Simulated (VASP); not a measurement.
# ZrS2 (P-3m1) in VASP: vibrations by perturbation theory with LDA

Aim: the vibrations by perturbation theory of ZrS2 with LDA.

Program: VASP 6.6.1. These are calculated values, not measurements. Logs are shortened: lines on timing, memory, paths and dates and some standing lists are left out, and cuts for length are marked.

**1. The cell of the first run**

It takes space group P-3m1 (No. 164, trigonal). The conventional cell has a = 3.502 Å, b = 3.502 Å, c = 5.338 Å, α = 90.00°, β = 90.00°, γ = 120.00°. Zr (site symmetry -3m) has 6 S at 2.50 Å within 3.3 Å. S (site symmetry 3m) has 3 Zr at 2.50 Å and 3 S at 3.13 Å within 3.3 Å.

**2. Vibrations by perturbation theory, LDA**

Input file INCAR:

```
SYSTEM = ZrS2
  ALGO = Normal
  EDIFF = 1E-8
  ENCUT = 500
  GGA_COMPAT = .FALSE.
  IBRION = 8
  ISIF = 2
  ISMEAR = -1
  LASPH = .TRUE.
  LCHARG = .TRUE.
  LREAL = .FALSE.
  LWAVE = .FALSE.
  NELM = 120
  NSW = 1
  PREC = Accurate
  SIGMA = 0.15
```

Input file KPOINTS:

```
k-points
0
G
  12 12 8
  0 0 0
```

Input file POSCAR:

```
ZrS2
1.0
    3.5024945929      0.0000000000      0.0000000000
   -1.7512472964      3.0332492941      0.0000000000
    0.0000000000      0.0000000000      5.3381874558
Zr S
1 2
Direct
    0.0000000000      0.0000000000      0.0000000000
    0.3333333333      0.6666666667      0.2767931427
    0.6666666667      0.3333333333      0.7232068573
```

Potentials or basis: VASP PAW LDA potentials, release 64 (Zr_sv, S).

Started as:

```
> cat potpaw_LDA.64/Zr_sv/POTCAR potpaw_LDA.64/S/POTCAR > POTCAR
> mpirun -np 1 vasp_std > vasp.out
```

OUTCAR:

```text
SYSTEM = ZrS2
   EDIFF = 1E-8
   ENCUT = 500
   IBRION = 8
   ISIF = 2
   ISMEAR = -1
   LASPH = .TRUE.
   LREAL = .FALSE.
   NELM = 120
   NSW = 1
   PREC = Accurate

 ion  position               nearest neighbor table
   1  0.000  0.000  0.000-   2 2.50   3 2.50   3 2.50   2 2.50   3 2.50   2 2.50
   2  0.333  0.667  0.277-   1 2.50   1 2.50   1 2.50
   3  0.667  0.333  0.723-   1 2.50   1 2.50   1 2.50

  LATTYP: Found a hexagonal cell.
 ALAT       =     3.5024945929
 C/A-ratio  =     1.5241101204

  Lattice vectors:

 A1 = (   3.5024945929,   0.0000000000,   0.0000000000)
 A2 = (  -1.7512472964,   3.0332492941,   0.0000000000)
 A3 = (   0.0000000000,   0.0000000000,   5.3381874558)

Analysis of symmetry for initial positions (statically):
=====================================================================
 Subroutine PRICEL returns:
 Original cell was already a primitive cell.

 Routine SETGRP: Setting up the symmetry group for a
 hexagonal supercell.

 Subroutine GETGRP returns: Found 12 space group operations
 (whereof 12 operations were pure point group operations)
 out of a pool of 24 trial point group operations.

The static configuration has the point symmetry D_3d.

Analysis of symmetry for dynamics (positions and initial velocities):
=====================================================================
 Subroutine PRICEL returns:
 Original cell was already a primitive cell.

 Routine SETGRP: Setting up the symmetry group for a
 hexagonal supercell.

 Subroutine GETGRP returns: Found 12 space group operations
 (whereof 12 operations were pure point group operations)
 out of a pool of 24 trial point group operations.

The dynamic configuration has the point symmetry D_3d.

 Subroutine INISYM returns: Found 12 space group operations
 (whereof 12 operations are pure point group operations),
 and found     1 'primitive' translations

----------------------------------------------------------------------------------------

                                     Primitive cell

  volume of cell :      56.7126

  direct lattice vectors                    reciprocal lattice vectors
     3.502494593  0.000000000  0.000000000     0.285510791  0.164839732  0.000000000
    -1.751247296  3.033249294  0.000000000     0.000000000  0.329679464  0.000000000
     0.000000000  0.000000000  5.338187456     0.000000000  0.000000000  0.187329502

  length of vectors
     3.502494593  3.502494593  5.338187456     0.329679464  0.329679464  0.187329502

  position of ions in fractional coordinates (direct lattice)
     0.000000000  0.000000000  0.000000000
     0.333333333  0.666666667  0.276793143
     0.666666667  0.333333333  0.723206857

  ion indices of the primitive-cell ions
   primitive index   ion index
                 1           1
                 2           2
                 3           3

----------------------------------------------------------------------------------------

 KPOINTS: k-points

Automatic generation of k-mesh.
 Grid dimensions read from file:
 generate k-points for:   12   12    8

 Generating k-lattice:

  Cartesian coordinates                     Fractional coordinates (reciprocal lattice)
     0.023792566  0.013736644  0.000000000     0.083333333  0.000000000  0.000000000
     0.000000000  0.027473289  0.000000000     0.000000000  0.083333333  0.000000000
     0.000000000  0.000000000  0.023416188     0.000000000  0.000000000  0.125000000

  Length of vectors
     0.027473289  0.027473289  0.023416188

  Shift w.r.t. Gamma in fractional coordinates (k-lattice)
     0.000000000  0.000000000  0.000000000

 Subroutine IBZKPT returns following result:
 ===========================================

 Found    131 irreducible k-points:

 Following reciprocal coordinates:
            Coordinates               Weight
  0.000000  0.000000  0.000000      1.000000
  0.083333  0.000000  0.000000      6.000000
  0.166667  0.000000  0.000000      6.000000
  0.250000  0.000000  0.000000      6.000000
  0.333333  0.000000  0.000000      6.000000
[... 41 lines left out ...]
   NSW    =      1    number of steps for IOM
   IBRION =      8    ionic relax: 0-MD 1-quasi-New 2-CG
   NFREE  =      0    steps in history (QN), initial steepest desc. (CG)
   ISIF   =      2    stress and relaxation
   ISYM   =      2    0-nonsym 1-usesym 2-fastsym
   POTIM  = 0.5000    time-step for ionic-motion
   TEBEG  =    0.0;   TEEND  =   0.0 temperature during run
   PSTRESS=    0.0 pullay stress
   NELECT =      24.0000    total number of electrons
   NUPDOWN=      -1.0000    fix difference up-down
   EMIN   =  10.00;   EMAX   =-10.00  energy-range for DOS
   EFERMI =   0.00;   METHOD = LEGACY
   ISMEAR =    -1;   SIGMA  =   0.15  broadening in eV -4-tet -1-fermi 0-gaus
   EFERMI_NEDOS =   21; number of points for ismear=-14 and -15
   IALGO  =     38    algorithm
   IMIX   =      4    mixing-type and parameters
     AMIX     =   0.40;   BMIX     =  1.00
     AMIX_MAG =   1.60;   BMIX_MAG =  1.00
  volume/ion in A,a.u.               =      18.90       127.57
  Fermi-wavevector in a.u.,A,eV,Ry     =   1.229095  2.322653 20.553974  1.510674
  Thomas-Fermi vector in A             =   2.363995
   LORBIT       =      0    0 simple, 1 ext, 2 COOP (PROOUT), +10 PAW based schemes
   GGA     = CA    functional components
   LHFCALC =     F    Hartree Fock is set to
   AEXX    =    0.0000 exact exchange contribution
   IVDW    =     0    specifies the selected vdW correction
   LEPSILON=     F    determine dielectric tensor
   LRPA    =     F    only Hartree local field effects (RPA)
 non-spin polarized calculation
  energy-cutoff  :      500.00
  volume of cell :       56.71
 maximum number of plane-waves:      1458
 NGX is ok and might be reduce to    28

--------------------------------------- Ionic step        1  -------------------------------------------

 number of electron      24.0000000 magnetization

 Free energy of the ion-electron system (eV)
  ---------------------------------------------------
  ext. energy  EPLUGINS =         0.00000000
  ---------------------------------------------------
  free energy    TOTEN  =       -23.29674327 eV

  energy without entropy =      -23.27384085  energy(sigma->0) =      -23.28529206

 E-fermi :   7.0247     XC(G=0): -10.8931

 val. band max:        6.8480347019   @ k =   0.0833   0.0833   0.0000
 cond. band min:       7.1174187576   @ k =   0.5000   0.0000   0.5000
 fundamental gap:      0.2693840557
 Fermi energy:         7.0246876111

 k-point     1 :       0.0000    0.0000    0.0000
  band No.  band energies     occupation
      1     -41.6612      2.00000
      2     -19.9818      2.00000
      3     -19.7419      2.00000
      4     -19.7419      2.00000
      5      -6.8135      2.00000
      6      -4.4639      2.00000
[... 433 lines left out ...]
      3     -19.8555      2.00000
      4     -19.7659      2.00000
      5      -6.4186      2.00000
      6      -4.6591      2.00000
[... 8 lines left out ...]
     15       9.4176      0.00000
     16      11.2082      0.00000

 [... further k-points ...]

------------------------ aborting loop because EDIFF is reached ----------------------------------------

  FORCE on cell =-STRESS in cart. coord.  units (eV):
  Direction    XX          YY          ZZ          XY          YZ          ZX
  --------------------------------------------------------------------------------------
  -------------------------------------------------------------------------------------
  Total        2.1568877      2.1568877      2.1662893      0.0000000      0.0000000     -0.0000000
  in kB       60.9338625     60.9338625     61.1994677      0.0000000      0.0000000     -0.0000000
  external PRESSURE =      61.0223976 kB  Pullay stress =       0.0000000 kB

 VOLUME and BASIS-vectors are now :
 -----------------------------------------------------------------------------
  energy-cutoff  :      500.00
  volume of cell :       56.71
      direct lattice vectors                 reciprocal lattice vectors
     3.502494593  0.000000000  0.000000000     0.285510791  0.164839732  0.000000000
    -1.751247296  3.033249294  0.000000000     0.000000000  0.329679464  0.000000000
     0.000000000  0.000000000  5.338187456     0.000000000  0.000000000  0.187329502

 POSITION                                       TOTAL-FORCE (eV/Angst)
 -----------------------------------------------------------------------------------
      0.00000      0.00000      0.00000        -0.000000      0.000000      0.000000
     -0.00000      2.02217      1.47757        -0.000000      0.000000      0.018187
      1.75125      1.01108      3.86061         0.000000     -0.000000     -0.018187
 -----------------------------------------------------------------------------------
    total drift:                               -0.000000      0.000000      0.000000

  FREE ENERGIE OF THE ION-ELECTRON SYSTEM (eV)
  ---------------------------------------------------
  free  energy   TOTEN  =       -23.2967432693 eV

  energy  without entropy=      -23.2738408544  energy(sigma->0) =      -23.28529206

[... ionic steps 2 to 3 ...]

--------------------------------------- Ionic step        4  -------------------------------------------

------------------------ aborting loop because EDIFF is reached ----------------------------------------
[... 11 lines left out ...]
[... ionic steps 8 to 8 ...]

--------------------------------------- Ionic step        9  -------------------------------------------

 Free energy of the ion-electron system (eV)
  ---------------------------------------------------
  ---------------------------------------------------
  free energy    TOTEN  =        -0.12256380 eV

  energy without entropy =       -0.12254519

------------------------ aborting loop because EDIFF is reached ----------------------------------------

 INTERNAL STRAIN TENSOR  FOR ION    2  DIRECTION 3   (eV/Angst):
 -----------------------------------------------------------------------------
   -11.28048 -0.00000 -0.00000
    -0.00000-11.28048  0.00000
     0.00000  0.00000-14.46931

 INTERNAL STRAIN TENSOR FOR ION    3 for displacements in x,y,z  (eV/Angst):
          X           Y           Z          XY          YZ          ZX
  --------------------------------------------------------------------------------
  x    -0.00000     0.00000    -0.00000    -4.72472     0.00000    10.20220
  y    -4.72472     4.72472     0.00000     0.00000    11.32823     0.00000
  z    11.28048    11.28048    14.46931     0.00000     0.00000    -0.00000

 SECOND DERIVATIVES (NOT SYMMETRIZED)
 ------------------------------------
               1X          1Y          1Z          2X          2Y          2Z          3X          3Y          3Z
  1X    -5.198191   -0.000000    0.000000    2.599095    0.000000    0.000000    2.599095    0.000000    0.000000
  1Y    -0.000000   -5.198191    0.000000    0.000000    2.599095    0.000000    0.000000    2.599095    0.000000
  1Z     0.000000    0.000000  -17.156798    0.000000   -0.000000    8.578399    0.000000   -0.000000    8.578399
  2X     2.506054    0.000000   -0.000000   -5.328109   -0.000000    0.000000    2.822055    0.000000    0.000000
  2Y     0.000000    2.506054    0.000000   -0.000000   -5.328109    0.000000    0.000000    2.822055    0.000000
  2Z     0.000000    0.000000    8.579018   -0.000000    0.000000  -11.580284    0.000000   -0.000000    3.001266
  3X     2.506054    0.000000   -0.000000    2.822055    0.000000    0.000000   -5.328109   -0.000000    0.000000
  3Y     0.000000    2.506054    0.000000    0.000000    2.822055    0.000000   -0.000000   -5.328109    0.000000
  3Z     0.000000    0.000000    8.579018    0.000000   -0.000000    3.001266   -0.000000    0.000000  -11.580284

 Eigenvectors and eigenvalues of the dynamical matrix
 ----------------------------------------------------

   1 f  =   10.552373 THz    66.302512 2PiTHz  351.989260 cm-1    43.641087 meV
             X         Y         Z           dx          dy          dz
      0.000000  0.000000  0.000000     0.000000   -0.000000   -0.642487
     -0.000000  2.022166  1.477574     0.000000   -0.000000    0.541854
      1.751247  1.011083  3.860614    -0.000000    0.000000    0.541854
[... 43 lines left out ...]
   9 f/i=    0.051729 THz     0.325020 2PiTHz    1.725481 cm-1     0.213932 meV
             X         Y         Z           dx          dy          dz
      0.000000  0.000000  0.000000    -0.327015   -0.686570   -0.000000
     -0.000000  2.022166  1.477574    -0.197453   -0.414553   -0.000000
      1.751247  1.011083  3.860614    -0.197453   -0.414553   -0.000000

--------------------------------------------------------------------------------------------------------

 ELASTIC MODULI CONTR FROM IONIC RELAXATION (kBar)
 Direction    XX          YY          ZZ          XY          YZ          ZX
 --------------------------------------------------------------------------------
 XX        -647.8303   -338.3185   -632.4596     -0.0000    371.0506      0.0000
 YY        -338.3185   -647.8303   -632.4596     -0.0000   -371.0506     -0.0000
 ZZ        -632.4596   -632.4596   -811.2470     -0.0000      0.0000      0.0000
 XY          -0.0000     -0.0000     -0.0000   -154.7559     -0.0000    334.1680
 YZ         371.0506   -371.0506      0.0000     -0.0000   -889.6497     -0.0000
 ZX           0.0000     -0.0000      0.0000    334.1680     -0.0000   -721.5766
 --------------------------------------------------------------------------------
```

It took 42 min on 1 thread of Oxide Virtual Turin-like, shared host; peak memory 0.98 GiB.

Results:

- Highest phonon frequency at Γ, LO-TO splitting left out: 352 cm⁻¹

Phonon frequencies in cm⁻¹ (negative: imaginary):
| q point | frequencies |
| --- | --- |
| (0.000, 0.000, 0.000) | -2 -2 0 192 192 263 263 352 352 |

Caveat: the cell stands under pressure or tension, which shifts response properties.
